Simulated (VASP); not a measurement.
Tb3YPb, 5 atoms in the cell. The structure is hexagonal, space group P-6m2 (No. 187). Conventional cell: a = 5.074 Å, b = 5.074 Å, c = 6.874 Å, α = 90.00°, β = 90.00°, γ = 120.00°. Tb (site symmetry -6m2) has 3 Pb at 2.93 Å and 2 Tb at 3.44 Å within 3.9 Å. Within 3.9 Å of Tb (site symmetry -6m2) lie 5 Tb at 2.93 to 3.44 Å and 3 Y at 2.93 Å. Within 3.9 Å of Tb (site symmetry -6m2) lie 3 Tb at 2.93 Å and 3 Y at 2.93 Å. Within 3.9 Å of Y (site symmetry -6m2) lie 6 Tb at 2.93 Å and 2 Pb at 3.44 Å. Within 3.9 Å of Pb (site symmetry -6m2) lie 3 Tb at 2.93 Å and 2 Y at 3.44 Å. The cell was generated, and may not be a known phase.

| Item | Value |
| --- | --- |
| Program | VASP 6.6.1 |
| Task | relaxation of cell and atoms |
| Functional | PBE |
| Potentials or basis | VASP PAW PBE potentials, release 64 (Tb_3, Y_sv, Pb_d), 4f in core |
| Cutoff | 500 eV |
| k mesh | 4 × 4 × 3 |
| Occupations | gaussian, width 0.2 eV |
| Spin | no spin polarisation |
| Dipole correction | no |
| Further INCAR settings | ALGO = Normal; EDIFF = 1e-07; IBRION = 2; EDIFFG = -0.08; NSW = 36; ISIF = 3 |

Potentials or basis: VASP PAW PBE potentials, release 64 (Tb_3, Y_sv, Pb_d), 4f in core.

Command:

```bash
$ cat potpaw_PBE.64/Tb_3/POTCAR potpaw_PBE.64/Y_sv/POTCAR potpaw_PBE.64/Pb_d/POTCAR > POTCAR
$ mpirun -np 1 vasp_std > vasp.out
```

Hardware: 1 thread of Intel(R) Xeon(R) 6975P-C (Granite Rapids), on a shared host.

Task: How long does it take, and how much memory?

Result: It took 6.8 min on 1 thread of Intel(R) Xeon(R) 6975P-C (Granite Rapids), on a shared host, peak memory 0.3 GiB. Counts: scf iterations 83, k points 8, ion steps 7.
